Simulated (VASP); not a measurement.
# Al3Ru (Im-3m) in VASP: notebook, part 2 of 2

VASP 6.6.1. Earlier steps stand in the parts before.

## 3. Single point, PBE, collinear spin, ferromagnetic start

This run uses another cell than the first one, of 17.66 Å³/atom.

INCAR reads:

```
  PREC = Accurate
  ENCUT = 520
  EDIFF = 1E-6
  ISMEAR = 0
  SIGMA = 0.1
  LREAL = F
  LASPH = T
  NELM = 150
  ALGO = Normal
  ISIF = 2
  LWAVE = F
  LCHARG = F
  ISPIN = 2
  MAGMOM = 0 0 0 1
  LORBIT = 11
  LMAXMIX = 4
  GGA = PE
  NBANDS = 24
```

KPOINTS reads:

```
Automatic mesh
0
Gamma
  6 6 6
```

POSCAR reads:

```
Al3Ru
1.0
   -2.6040120652      2.6040120652      2.6040120652
    2.6040120652     -2.6040120652      2.6040120652
    2.6040120652      2.6040120652     -2.6040120652
Al Ru
3 1
Direct
    0.0000000000      0.5000000000      0.5000000000
    0.5000000000      0.0000000000      0.5000000000
    0.5000000000      0.5000000000      0.0000000000
    0.0000000000      0.0000000000      0.0000000000
```

Potentials or basis: VASP PAW PBE potentials, release 64 (Al, Ru_pv).

Launch:

```bash
$ cat potpaw_PBE.64/Al/POTCAR potpaw_PBE.64/Ru_pv/POTCAR > POTCAR
$ mpirun -np 1 vasp_std > vasp.out
```

OUTCAR:

```text
PREC = Accurate
   ENCUT = 520
   EDIFF = 1E-6
   ISMEAR = 0
   LREAL = F
   LASPH = T
   NELM = 150
   ISIF = 2
   ISPIN = 2
   LORBIT = 11
   GGA = PE

 ion  position               nearest neighbor table
   1  0.000  0.500  0.500-   2 2.60   3 2.60   4 2.60   4 2.60   3 2.60   2 2.60
   2  0.500  0.000  0.500-   1 2.60   3 2.60   4 2.60   3 2.60   4 2.60   1 2.60
   3  0.500  0.500  0.000-   1 2.60   2 2.60   4 2.60   2 2.60   1 2.60   4 2.60
   4  0.000  0.000  0.000-   1 2.60   2 2.60   3 2.60   1 2.60   2 2.60   3 2.60

  LATTYP: Found a body centered cubic cell.
 ALAT       =     5.2080241304

  Lattice vectors:

 A1 = (  -2.6040120652,   2.6040120652,   2.6040120652)
 A2 = (   2.6040120652,  -2.6040120652,   2.6040120652)
 A3 = (   2.6040120652,   2.6040120652,  -2.6040120652)

Analysis of symmetry for initial positions (statically):
=====================================================================
 Subroutine PRICEL returns:
[... 1029 lines left out ...]

  FORCE on cell =-STRESS in cart. coord.  units (eV):
  Direction    XX          YY          ZZ          XY          YZ          ZX
  --------------------------------------------------------------------------------------
  -------------------------------------------------------------------------------------
  Total        0.0322364      0.0322364      0.0322364      0.0000000     -0.0000000      0.0000000
  in kB        0.7312549      0.7312549      0.7312549      0.0000000     -0.0000000      0.0000000
  external PRESSURE =       0.7312549 kB  Pullay stress =       0.0000000 kB

 VOLUME and BASIS-vectors are now :
 -----------------------------------------------------------------------------
  energy-cutoff  :      520.00
  volume of cell :       70.63
      direct lattice vectors                 reciprocal lattice vectors
    -2.604012065  2.604012065  2.604012065     0.000000000  0.192011399  0.192011399
     2.604012065 -2.604012065  2.604012065     0.192011399  0.000000000  0.192011399
     2.604012065  2.604012065 -2.604012065     0.192011399  0.192011399  0.000000000

 POSITION                                       TOTAL-FORCE (eV/Angst)
 -----------------------------------------------------------------------------------
      2.60401      0.00000      0.00000        -0.000000     -0.000000     -0.000000
      0.00000      2.60401      0.00000         0.000000      0.000000     -0.000000
      0.00000      0.00000      2.60401        -0.000000      0.000000      0.000000
      0.00000      0.00000      0.00000         0.000000      0.000000      0.000000
 -----------------------------------------------------------------------------------
    total drift:                                0.000000     -0.000000     -0.000000

  FREE ENERGIE OF THE ION-ELECTRON SYSTEM (eV)
  ---------------------------------------------------
  free  energy   TOTEN  =       -18.6261004186 eV

  energy  without entropy=      -18.6139304736  energy(sigma->0) =      -18.62001545

 total charge

# of ion       s       p       d       tot
------------------------------------------
    1        0.481   0.327   0.000   0.808
    2        0.481   0.327   0.000   0.808
    3        0.481   0.327   0.000   0.808
    4        0.341   6.131   6.171  12.642
--------------------------------------------------
tot          1.785   7.111   6.171  15.067

 magnetization (x)

# of ion       s       p       d       tot
------------------------------------------
    1       -0.000   0.000   0.000  -0.000
    2       -0.000   0.000   0.000  -0.000
    3       -0.000   0.000   0.000  -0.000
    4       -0.000  -0.000  -0.000  -0.000
--------------------------------------------------
tot         -0.000  -0.000  -0.000  -0.000
```

OSZICAR:

```text
N       E                     dE             d eps       ncg     rms          rms(c)
DAV:   1     0.943110007576E+02    0.94311E+02   -0.11402E+04  1752   0.839E+02
DAV:   2    -0.163065182070E+02   -0.11062E+03   -0.10607E+03  1800   0.200E+02
DAV:   3    -0.188546831311E+02   -0.25482E+01   -0.25315E+01  1984   0.284E+01
DAV:   4    -0.188836836856E+02   -0.29001E-01   -0.28994E-01  1920   0.317E+00
DAV:   5    -0.188844220378E+02   -0.73835E-03   -0.73831E-03  2120   0.430E-01    0.743E+00
DAV:   6    -0.189221694961E+02   -0.37747E-01   -0.28947E+00  1824   0.929E+00    0.386E+00
DAV:   7    -0.186612878207E+02    0.26088E+00   -0.10984E+00  1736   0.599E+00    0.235E+00
DAV:   8    -0.186248934118E+02    0.36394E-01   -0.14332E-01  1752   0.212E+00    0.731E-01
DAV:   9    -0.186260455807E+02   -0.11522E-02   -0.49726E-03  1968   0.387E-01    0.248E-01
DAV:  10    -0.186260924290E+02   -0.46848E-04   -0.64860E-04  1832   0.109E-01    0.116E-01
DAV:  11    -0.186260833668E+02    0.90622E-05   -0.23789E-04  1888   0.967E-02    0.463E-02
DAV:  12    -0.186260990298E+02   -0.15663E-04   -0.22058E-05  1960   0.305E-02    0.220E-02
DAV:  13    -0.186261006258E+02   -0.15961E-05   -0.40880E-06  1768   0.925E-03    0.774E-03
DAV:  14    -0.186261004186E+02    0.20719E-06   -0.40841E-07  1168   0.365E-03
   1 F= -.18626100E+02 E0= -.18620015E+02  d E =-.121699E-01  mag=    -0.0002
```

stdout:

```text
POSCAR found type information on POSCAR AlRu
 POSCAR found :  2 types and       4 ions
 scaLAPACK will be used
 LDA part: xc-table for (Slater+PW92), standard interpolation
 POSCAR, INCAR and KPOINTS ok, starting setup
 FFT: planning ... GRIDC
 FFT: planning ... GRID_SOFT
 FFT: planning ... GRID
 WAVECAR not read
 entering main loop
```

Run time: 32 s. Hardware: 1 thread of AMD EPYC 9R45 (Zen 5), shared host; peak memory 0.22 GiB.

What came out:

| Quantity | Value |
| --- | --- |
| Free energy | -18.6261 eV |
| Pressure | 0.1 GPa |
| Net moment | 0.00 μB per cell |
| Valence electrons inside the program's atomic spheres | Al 0.81; Ru 12.64 |

## 4. Single point, PBE

This run uses another cell than the first one, of 17.71 Å³/atom.

INCAR reads:

```
PREC = Accurate ; ENCUT = 520
EDIFF = 1E-6 ; ISMEAR = 0
SIGMA = 0.1 ; LREAL = False
LASPH = True ; NELM = 60
ALGO = Fast ; ISIF = 2
LWAVE = False ; LCHARG = True
GGA = PE ; LELF = True
LVHAR = True ; NBANDS = 20
```

KPOINTS reads:

```
Automatic mesh
0
Gamma
  12 12 12
```

POSCAR reads:

```
Al3Ru
1.0
   -2.6068016047      2.6068016047      2.6068016047
    2.6068016047     -2.6068016047      2.6068016047
    2.6068016047      2.6068016047     -2.6068016047
Al Ru
3 1
Direct
    0.0000000000      0.5000000000      0.5000000000
    0.5000000000      0.0000000000      0.5000000000
    0.5000000000      0.5000000000      0.0000000000
    0.0000000000      0.0000000000      0.0000000000
```

Launch:

```bash
$ cat potpaw_PBE.64/Al/POTCAR potpaw_PBE.64/Ru_pv/POTCAR > POTCAR
$ mpirun -np 1 vasp_std > vasp.out
```

Wall time 54 s (1 thread of AMD EPYC 9R45 (Zen 5), shared host); peak memory 0.23 GiB.

The run converged. Its results:

| Property | Result |
| --- | --- |
| Free energy | -18.6132 eV |
| Pressure | 0.1 GPa |
| Band gap on the k mesh | zero (an odd number of electrons rules out a gap without spin polarisation) |

Levels at points of the mesh, in eV from the Fermi level:
```
           k point  band 8  band 9  band 10  band 11  band 12  band 13  band 14  band 15  band 16  band 17
(0.00, 0.00, 0.00)   -1.67   -1.67    -0.43    -0.43    -0.43     2.12     2.12     2.12     2.75     2.75
(0.50, 0.00, 0.00)   -2.01   -1.97    -0.76    -0.60    -0.06     1.58     1.64     3.53     4.02     4.36
(0.50, 0.50, 0.50)   -3.47   -1.95    -0.77    -0.77    -0.77     0.64     0.64     5.03     5.03     5.03
```

## 5. Relaxation of cell and atoms, PBE

This run uses another cell than the first one, of 17.66 Å³/atom.

INCAR reads:

```
SYSTEM = Al3Ru
ALGO = Normal ; EDIFF = 1E-6
EDIFFG = -0.01 ; ENCUT = 600
GGA = PE ; IBRION = 2
ISIF = 3 ; ISMEAR = 0
LASPH = .True. ; LCHARG = .False.
LREAL = .False. ; LWAVE = .False.
NELM = 60 ; NSW = 100
PREC = Accurate ; SIGMA = 0.1
```

KPOINTS reads:

```
k-points
0
Gamma
  12 12 12
  0 0 0
```

POSCAR reads:

```
Al3Ru
1.0
   -2.6040120652      2.6040120652      2.6040120652
    2.6040120652     -2.6040120652      2.6040120652
    2.6040120652      2.6040120652     -2.6040120652
Al Ru
3 1
Direct
    0.0000000000      0.5000000000      0.5000000000
    0.5000000000      0.0000000000      0.5000000000
    0.5000000000      0.5000000000      0.0000000000
    0.0000000000      0.0000000000      0.0000000000
```

Launch:

```bash
$ cat potpaw_PBE.64/Al/POTCAR potpaw_PBE.64/Ru_pv/POTCAR > POTCAR
$ mpirun -np 1 vasp_std > vasp.out
```

Wall time 77 s (1 thread of AMD EPYC 9R45 (Zen 5), shared host); peak memory 0.25 GiB.

The run converged. Its results:

- Free energy: -18.6131 eV
- Relaxed volume: 17.71 Å³/atom
- Relaxed cell: a = 4.515 Å, b = 4.515 Å, c = 4.515 Å, α = 109.47°, β = 109.47°, γ = 109.47°
- Space group after relaxing (to 0.1 Å): Im-3m (No. 229)
- Energy gained by relaxing: 0.0 meV/atom
- Ionic steps: 3
- Pressure after relaxing: 0.0 GPa
- Band gap on the k mesh: zero (an odd number of electrons rules out a gap without spin polarisation)

The path:
```tsv
step	energy change (eV)	largest force (eV/Å)	pressure (GPa)	volume (Å³)
1	0.0000	0.0000	0.25	70.63
2	-0.0001	0.0000	-0.10	70.91
3	-0.0002	0.0000	0.01	70.83
```

Final structure:
```
Al Ru
1.0
    -2.60649    2.60649    2.60649
     2.60649   -2.60649    2.60649
     2.60649    2.60649   -2.60649
Al Ru
3 1
Cartesian
  2.6065 0.0000 0.0000
  0.0000 2.6065 0.0000
  0.0000 0.0000 2.6065
  0.0000 0.0000 0.0000
```

Levels at points of the mesh, in eV from the Fermi level:
```
           k point  band 8  band 9  band 10  band 11  band 12  band 13  band 14  band 15
(0.00, 0.00, 0.00)   -1.67   -1.67    -0.43    -0.43    -0.43     2.12     2.12     2.12
(0.50, 0.00, 0.00)   -2.01   -1.97    -0.76    -0.60    -0.06     1.59     1.64     3.53
(0.50, 0.50, 0.50)   -3.47   -1.95    -0.78    -0.78    -0.78     0.64     0.64     5.03
```

## 6. Overview

```tsv
task	spin	cell	k mesh	cutoff (eV)	gap on the mesh (eV)	pressure (GPa)	relaxed volume (Å³/atom)
relaxation of cell and atoms	off	relaxed from a = 4.302 Å, angles 109.5°, 4 atoms	6 × 6 × 6	600	none	0.0	17.67
single point	collinear, ferromagnetic start	a = 4.510 Å, angles 109.5°, 4 atoms	6 × 6 × 6	520	none	0.1	-
single point	off	a = 4.515 Å, angles 109.5°, 4 atoms	12 × 12 × 12	520	none	0.1	-
relaxation of cell and atoms	off	relaxed from a = 4.510 Å, angles 109.5°, 4 atoms	12 × 12 × 12	600	none	0.0	17.71
```

Alike in all rows: level PBE; potentials or basis VASP PAW PBE potentials, release 64 (Al, Ru_pv); smearing gaussian 0.1 eV.

Caveats: the volume moved by over 15 % at a fixed basis, so the end points are rough (at least some runs).

Total energies depend on the potentials used, so only differences within one code and one set of settings carry meaning.
